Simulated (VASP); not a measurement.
# TiMo17S35 (a cell with a defect) in VASP: notebook

TiMo17S35 (a cell with a defect) is run at these levels: PBE; tasks: single point.

Program: VASP 6.6.1. These are calculated values, not measurements. Logs are shortened: lines on timing, memory, paths and dates and some standing lists are left out, and cuts for length are marked.

**1. The cell of the first run**

The cell holds a defect, 53 atoms: a = 9.367 Å, b = 9.367 Å, c = 12.083 Å, α = 90.00°, β = 90.00°, γ = 120.00°.

**2. Single point, PBE**

Input file INCAR:

```
PREC = Accurate
ENCUT = 400
EDIFF = 1E-6
ISMEAR = -1
SIGMA = 0.01
LREAL = Auto
LASPH = T
NELM = 120
ALGO = Normal
ISIF = 2
LWAVE = F
LCHARG = F
GGA = PE
NBANDS = 262
NELECT = 458.0
GGA_COMPAT = F
```

Input file KPOINTS:

```
Automatic mesh
0
Gamma
  1 1 1
```

Input file POSCAR:

```
TiMo17S35
1.0
    9.3669868000      0.0000000800      0.0000000000
   -4.6834934700      8.1120484800      0.0000000000
    0.0000000000      0.0000000000     12.0827026900
Mo S Ti
17 35 1
Direct
    0.2233668428      0.1118744525      0.2494649647
    0.1066121803      0.2163984838      0.7551541434
    0.2237307176      0.4451783037      0.2504534853
    0.1066574012      0.5568551523      0.7552545349
    0.2233713597      0.7781235526      0.2494602472
    0.1099312446      0.8882451836      0.7459509872
    0.5567582036      0.1116943467      0.2494393909
    0.4415254764      0.2226735909      0.7515825915
    0.5565859446      0.4447106011      0.2496423257
    0.5565859354      0.7785037246      0.2496370288
    0.4415240199      0.8854293687      0.7515971578
    0.8900461505      0.1116964391      0.2493394133
    0.7832690115      0.2249616656      0.7512636231
    0.8900436525      0.4449774847      0.2493391650
    0.7774670682      0.5521215694      0.7465349625
    0.8899842824      0.7783059907      0.2496401738
    0.7774916052      0.8919857858      0.7465347142
    0.2216552065      0.1167274807      0.6216768874
    0.1118669320      0.2222134145      0.3786509622
    0.2183783634      0.1058310961      0.8798506653
    0.1128588456      0.2239700608      0.1206851677
    0.1118689158      0.5562880945      0.3786488104
    0.2268893348      0.4466863075      0.8682178374
    0.1128575000      0.5555160330      0.1206849194
    0.2216917409      0.7715073446      0.6217157032
    0.1122037929      0.8894124596      0.3784712011
    0.2183681811      0.7791734724      0.8799030542
    0.1122428955      0.8894360048      0.1210286339
    0.5556360656      0.1111133591      0.6246517185
    0.4453431764      0.2226956568      0.3786043667
    0.5558374699      0.1112170320      0.8784058726
    0.4455555201      0.2227793595      0.1207599026
    0.5505441727      0.4439986971      0.6206419369
    0.4463264854      0.5564771926      0.3787324010
    0.5607199732      0.4464882038      0.8809842693
    0.4449095040      0.5557666446      0.1210007428
    0.5506931532      0.7732658368      0.6206473992
    0.4453459554      0.8892750064      0.3785998975
    0.5607572558      0.7808706976      0.8810169606
    0.4455631927      0.8894118399      0.1207578335
    0.8947859634      0.1172110757      0.6211071473
    0.7793663017      0.2230035905      0.3783537605
    0.8880994700      0.1067487369      0.8811794243
    0.7789558536      0.2227905741      0.1206298820
    0.8948627721      0.4442382140      0.6211525842
    0.7789697794      0.5560147907      0.3784603592
    0.8880472787      0.4479720428      0.8812065705
    0.7787264164      0.5559700424      0.1209350290
    0.8862081654      0.7763882261      0.6197530629
    0.7789607349      0.8895805980      0.3784570487
    0.8876558454      0.7771251546      0.8742912303
    0.7787287449      0.8893892776      0.1209340358
    0.4600271565      0.5633707657      0.7540662246
```

Potentials or basis: VASP PAW PBE potentials, release 64 (Mo_sv, S, Ti_sv).

Started as:

```bash
$ cat potpaw_PBE.64/Mo_sv/POTCAR potpaw_PBE.64/S/POTCAR potpaw_PBE.64/Ti_sv/POTCAR > POTCAR
$ mpirun -np 1 vasp_gam > vasp.out
```

OUTCAR:

```text
PREC = Accurate
   ENCUT = 400
   EDIFF = 1E-6
   ISMEAR = -1
   LREAL = Auto
   LASPH = T
   NELM = 120
   ISIF = 2
   GGA = PE
   NELECT = 458.0

 ion  position               nearest neighbor table
   1  0.223  0.112  0.249-  28 2.38  32 2.38  19 2.38  30 2.38  21 2.38  26 2.38   9 3.12   3 3.12
                            12 3.12  16 3.12   7 3.12   5 3.13
   2  0.107  0.216  0.755-  23 2.31  43 2.34  20 2.35  41 2.36  18 2.37  17 3.06  13 3.07   6 3.09
                             8 3.11   4 3.19
   3  0.224  0.445  0.250-  34 2.38  36 2.38  19 2.38  22 2.38  21 2.38  24 2.38   9 3.12  10 3.12
                             1 3.12   5 3.12  12 3.12  14 3.12
   4  0.107  0.557  0.755-  23 2.31  47 2.34  27 2.35  45 2.36  25 2.38  15 3.06  13 3.07   6 3.09
                            11 3.11   2 3.19
   5  0.223  0.778  0.249-  28 2.38  40 2.38  22 2.38  38 2.38  24 2.38  26 2.38  10 3.12   3 3.12
                            14 3.12  16 3.12   7 3.12   1 3.13
   6  0.110  0.888  0.746-  49 2.37  51 2.38  25 2.39  18 2.39  27 2.39  20 2.39   4 3.09   2 3.09
                            11 3.12   8 3.12  15 3.13  17 3.13
   7  0.557  0.112  0.249-  40 2.38  32 2.38  44 2.38  42 2.38  38 2.39  30 2.39   9 3.12  10 3.12
                            14 3.12  12 3.12   5 3.12   1 3.12
   8  0.442  0.223  0.752-  18 2.38  20 2.38  31 2.39  29 2.39  33 2.39  35 2.40  53 3.11   2 3.11
                            15 3.12   6 3.12  11 3.16  13 3.19
   9  0.557  0.445  0.250-  48 2.38  32 2.38  30 2.38  34 2.38  46 2.38  36 2.38   1 3.12   3 3.12
                             7 3.12  14 3.12  16 3.12  10 3.13
  10  0.557  0.779  0.250-  52 2.38  40 2.38  38 2.38  50 2.38  34 2.38  36 2.38   5 3.12   3 3.12
                             7 3.12  12 3.12  16 3.12   9 3.13
  11  0.442  0.885  0.752-  25 2.38  27 2.38  31 2.39  29 2.39  37 2.39  39 2.40  53 3.11   4 3.11
                            17 3.12   6 3.12   8 3.16  13 3.19
  12  0.890  0.112  0.249-  52 2.38  44 2.38  42 2.38  19 2.38  50 2.38  21 2.38   1 3.12  14 3.12
                             7 3.12  10 3.12  16 3.12   3 3.12
  13  0.783  0.225  0.751-  45 2.37  41 2.37  43 2.40  47 2.40  29 2.40  31 2.40   2 3.07   4 3.07
[... 42 lines left out ...]
  51  0.888  0.777  0.874-   6 2.38  15 2.39  17 2.39
  52  0.779  0.889  0.121-  12 2.38  10 2.38  16 2.38
  53  0.460  0.563  0.754-  39 2.34  35 2.34  23 2.34  37 2.35  33 2.35  17 3.03  15 3.03  11 3.11
                             8 3.11

  LATTYP: Found a hexagonal cell.
 ALAT       =     9.3669868000
 C/A-ratio  =     1.2899241718

  Lattice vectors:

 A1 = (   9.3669868000,   0.0000000800,   0.0000000000)
 A2 = (  -4.6834934700,   8.1120484800,   0.0000000000)
 A3 = (   0.0000000000,   0.0000000000,  12.0827026900)

Analysis of symmetry for initial positions (statically):
=====================================================================
 Subroutine PRICEL returns:
 Original cell was already a primitive cell.

 Routine SETGRP: Setting up the symmetry group for a
 hexagonal supercell.

 Subroutine GETGRP returns: Found  1 space group operations
 (whereof  1 operations were pure point group operations)
 out of a pool of 24 trial point group operations.

The static configuration has the point symmetry C_1 .

Analysis of symmetry for dynamics (positions and initial velocities):
=====================================================================
 Subroutine PRICEL returns:
 Original cell was already a primitive cell.

 Routine SETGRP: Setting up the symmetry group for a
 hexagonal supercell.

 Subroutine GETGRP returns: Found  1 space group operations
 (whereof  1 operations were pure point group operations)
 out of a pool of 24 trial point group operations.

The dynamic configuration has the point symmetry C_1 .

 Subroutine INISYM returns: Found  1 space group operations
 (whereof  1 operations are pure point group operations),
 and found     1 'primitive' translations

----------------------------------------------------------------------------------------

                                     Primitive cell

  volume of cell :     918.1096

  direct lattice vectors                    reciprocal lattice vectors
     9.366986800  0.000000080  0.000000000     0.106757917  0.061636713  0.000000000
    -4.683493470  8.112048480  0.000000000    -0.000000001  0.123273424  0.000000000
     0.000000000  0.000000000 12.082702690     0.000000000  0.000000000  0.082762940

  length of vectors
     9.366986800  9.366986795 12.082702690     0.123273424  0.123273424  0.082762940

  position of ions in fractional coordinates (direct lattice)
     0.223366843  0.111874452  0.249464965
     0.106612180  0.216398484  0.755154143
     0.223730718  0.445178304  0.250453485
     0.106657401  0.556855152  0.755254535
     0.223371360  0.778123553  0.249460247
     0.109931245  0.888245184  0.745950987
[... 45 lines left out ...]
     0.778728745  0.889389278  0.120934036
     0.460027156  0.563370766  0.754066225

  ion indices of the primitive-cell ions
   primitive index   ion index
                 1           1
                 2           2
                 3           3
                 4           4
                 5           5
                 6           6
[... 45 lines left out ...]
                52          52
                53          53

----------------------------------------------------------------------------------------

 KPOINTS: Automatic mesh

Automatic generation of k-mesh.
 Grid dimensions read from file:
 generate k-points for:    1    1    1

 Generating k-lattice:

  Cartesian coordinates                     Fractional coordinates (reciprocal lattice)
     0.106757917  0.061636713  0.000000000     1.000000000  0.000000000  0.000000000
    -0.000000001  0.123273424  0.000000000     0.000000000  1.000000000  0.000000000
     0.000000000  0.000000000  0.082762940     0.000000000  0.000000000  1.000000000

  Length of vectors
     0.123273424  0.123273424  0.082762940

  Shift w.r.t. Gamma in fractional coordinates (k-lattice)
     0.000000000  0.000000000  0.000000000

 Subroutine IBZKPT returns following result:
 ===========================================

 Found      1 irreducible k-points:

 Following reciprocal coordinates:
            Coordinates               Weight
  0.000000  0.000000  0.000000      1.000000
   k-points           NKPTS =      1   k-points in BZ     NKDIM =      1   number of bands    NBANDS=    262
   number of dos      NEDOS =    301   number of ions     NIONS =     53
   total plane-waves  NPLWV = 327680
   dimension x,y,z NGX =    64 NGY =   64 NGZ =   80
   dimension x,y,z NGXF=   128 NGYF=  128 NGZF=  160
   ions per type =              17  35   1
   NGX,Y,Z   is equivalent  to a cutoff of  11.36, 11.36, 11.01 a.u.
   NGXF,Y,Z  is equivalent  to a cutoff of  22.72, 22.72, 22.01 a.u.
 SYSTEM =  unknown system
   PREC   = accura    normal or accurate (medium, high low for compatibility)
   ISTART =      0    job   : 0-new  1-cont  2-samecut
   ICHARG =      2    charge: 1-file 2-atom 10-const
   ISPIN  =      1    spin polarized calculation?
   LNONCOLLINEAR =      F non collinear calculations
   LSORBIT =      F    spin-orbit coupling
   LASPH  =      T    aspherical Exc in radial PAW
   ENCUT  =  400.0 eV  29.40 Ry    5.42 a.u.  15.28 15.28 19.70*2*pi/ulx,y,z
   NELM   =    120;   NELMIN=  2; NELMDL= -5     # of ELM steps
   EDIFF  = 0.1E-05   stopping-criterion for ELM
   LREAL  =      T    real-space projection
   EDIFFG = 0.1E-04   stopping-criterion for IOM
   NSW    =      0    number of steps for IOM
   IBRION =     -1    ionic relax: 0-MD 1-quasi-New 2-CG
   NFREE  =      0    steps in history (QN), initial steepest desc. (CG)
   ISIF   =      2    stress and relaxation
   ISYM   =      2    0-nonsym 1-usesym 2-fastsym
   POTIM  = 0.5000    time-step for ionic-motion
   TEBEG  =    0.0;   TEEND  =   0.0 temperature during run
   PSTRESS=    0.0 pullay stress
   NELECT =     458.0000    total number of electrons
   NUPDOWN=      -1.0000    fix difference up-down
   EMIN   =  10.00;   EMAX   =-10.00  energy-range for DOS
   EFERMI =   0.00;   METHOD = LEGACY
   ISMEAR =    -1;   SIGMA  =   0.01  broadening in eV -4-tet -1-fermi 0-gaus
   EFERMI_NEDOS =   21; number of points for ismear=-14 and -15
   IALGO  =     38    algorithm
   IMIX   =      4    mixing-type and parameters
     AMIX     =   0.40;   BMIX     =  1.00
     AMIX_MAG =   1.60;   BMIX_MAG =  1.00
  volume/ion in A,a.u.               =      17.32       116.90
  Fermi-wavevector in a.u.,A,eV,Ry     =   1.298370  2.453564 22.936221  1.685765
  Thomas-Fermi vector in A             =   2.429703
   LORBIT       =      0    0 simple, 1 ext, 2 COOP (PROOUT), +10 PAW based schemes
   GGA     = PE    functional components
   LHFCALC =     F    Hartree Fock is set to
   AEXX    =    0.0000 exact exchange contribution
   IVDW    =     0    specifies the selected vdW correction
   LEPSILON=     F    determine dielectric tensor
   LRPA    =     F    only Hartree local field effects (RPA)
 non-spin polarized calculation
  energy-cutoff  :      400.00
  volume of cell :      918.11
 maximum number of plane-waves:      8324
 NGX is ok and might be reduce to    64
   NGX = 31   NGY = 31   NGZ = 39

 number of electron     458.0000010 magnetization

 Free energy of the ion-electron system (eV)
  ---------------------------------------------------
  ext. energy  EPLUGINS =         0.00000000
  ---------------------------------------------------
  free energy    TOTEN  =      -397.14966316 eV

  energy without entropy =     -397.14623195  energy(sigma->0) =     -397.14794756

 E-fermi :   7.5549     XC(G=0): -10.9263

 val. band max:        7.5142339184   @ k =   0.0000   0.0000   0.0000
 cond. band min:       7.5954827952   @ k =   0.0000   0.0000   0.0000
 fundamental gap:      0.0812488768
 Fermi energy:         7.5548583582

 k-point     1 :       0.0000    0.0000    0.0000
  band No.  band energies     occupation
      1     -53.6355      2.00000
      2     -53.6243      2.00000
      3     -53.5446      2.00000
      4     -53.5302      2.00000
      5     -53.5222      2.00000
      6     -53.5215      2.00000
[... 233 lines left out ...]
    240       9.3555      0.00000
    241       9.3992      0.00000
 [bands above 241 left out]

------------------------ aborting loop because EDIFF is reached ----------------------------------------

  FORCE on cell =-STRESS in cart. coord.  units (eV):
  Direction    XX          YY          ZZ          XY          YZ          ZX
  --------------------------------------------------------------------------------------
  -------------------------------------------------------------------------------------
  Total       24.4720812     24.9980083     -5.1120072     -0.4254150      0.0237651      0.0294351
  in kB       42.7058087     43.6235950     -8.9208760     -0.7423845      0.0414721      0.0513668
  external PRESSURE =      25.8028426 kB  Pullay stress =       0.0000000 kB

 VOLUME and BASIS-vectors are now :
 -----------------------------------------------------------------------------
  energy-cutoff  :      400.00
  volume of cell :      918.11
      direct lattice vectors                 reciprocal lattice vectors
     9.366986800  0.000000080  0.000000000     0.106757917  0.061636713  0.000000000
    -4.683493470  8.112048480  0.000000000    -0.000000001  0.123273424  0.000000000
     0.000000000  0.000000000 12.082702690     0.000000000  0.000000000  0.082762940

 POSITION                                       TOTAL-FORCE (eV/Angst)
 -----------------------------------------------------------------------------------
      1.56831      0.90753      3.01421        -0.001043      0.000251      0.001056
     -0.01487      1.75544      9.12430         0.000647      0.002694      0.018163
      0.01069      3.61131      3.02616         0.001085      0.000755     -0.002571
     -1.60897      4.51724      9.12552         0.002179     -0.003679      0.016124
     -1.55202      6.31218      3.01415        -0.000242     -0.001380      0.001084
     -3.13037      7.20549      9.01310        -0.008583     -0.003825      0.014220
[... 45 lines left out ...]
      3.12889      7.21477      1.46121         0.000574      0.000077      0.014127
      1.67053      4.57009      9.11116        -0.001859     -0.001700     -0.021949
 -----------------------------------------------------------------------------------
    total drift:                                0.000283     -0.000694     -0.000065

  FREE ENERGIE OF THE ION-ELECTRON SYSTEM (eV)
  ---------------------------------------------------
  free  energy   TOTEN  =      -397.1496631628 eV

  energy  without entropy=     -397.1462319516  energy(sigma->0) =     -397.14794756
```

Wall time 14 min (1 thread of Intel Xeon 8259CL, shared host); peak memory 0.69 GiB.

Results:

- Free energy: -397.1497 eV
- Largest force: 0.022 eV/Å

Forces in eV/Å, atoms in the order of the input:
```
Mo  -0.001  0.000  0.001
Mo   0.001  0.003  0.018
Mo   0.001  0.001 -0.003
Mo   0.002 -0.004  0.016
Mo   0.000 -0.001  0.001
Mo  -0.009 -0.004  0.014
Mo   0.000  0.000  0.003
Mo  -0.007  0.001  0.001
Mo   0.000  0.000  0.000
Mo   0.001 -0.001  0.000
Mo  -0.003 -0.006  0.002
Mo   0.000  0.000  0.001
Mo   0.005  0.002  0.000
Mo   0.000  0.001  0.000
Mo  -0.002  0.000  0.007
Mo   0.001  0.001  0.001
Mo   0.000 -0.002  0.009
S    0.004 -0.003  0.007
S    0.000  0.000 -0.013
S   -0.003  0.004 -0.017
S    0.001  0.000  0.013
S    0.001  0.000 -0.012
S   -0.016 -0.007  0.002
S    0.000  0.001  0.013
S   -0.001  0.004  0.005
S    0.000  0.000 -0.015
S    0.003 -0.003 -0.017
S    0.000  0.000  0.012
S   -0.002 -0.002  0.009
S    0.001  0.000 -0.014
S    0.004  0.003 -0.010
S    0.001  0.001  0.014
S    0.013 -0.005  0.000
S   -0.001  0.000 -0.013
S    0.008 -0.008 -0.008
S    0.000  0.000  0.014
S    0.000  0.011 -0.001
S    0.000  0.001 -0.014
S   -0.002  0.012 -0.010
S    0.001  0.000  0.014
S   -0.003  0.001  0.013
S   -0.001 -0.001 -0.015
S    0.000  0.002 -0.015
S   -0.001 -0.001  0.014
S   -0.001 -0.003  0.012
S    0.000 -0.002 -0.014
S    0.003 -0.001 -0.014
S    0.000  0.000  0.014
S    0.004  0.003  0.009
S    0.000  0.001 -0.014
S   -0.002  0.000 -0.015
S    0.001  0.000  0.014
Ti  -0.002 -0.002 -0.022
```

Caveat: the k points lie up to 0.77 Å⁻¹ apart; the cell carries a net charge on a neutralising background, which shifts energy and pressure; the cell is charged against a uniform background, so pressure and absolute levels hang on convention.

(Continued in part 2 of 2.)
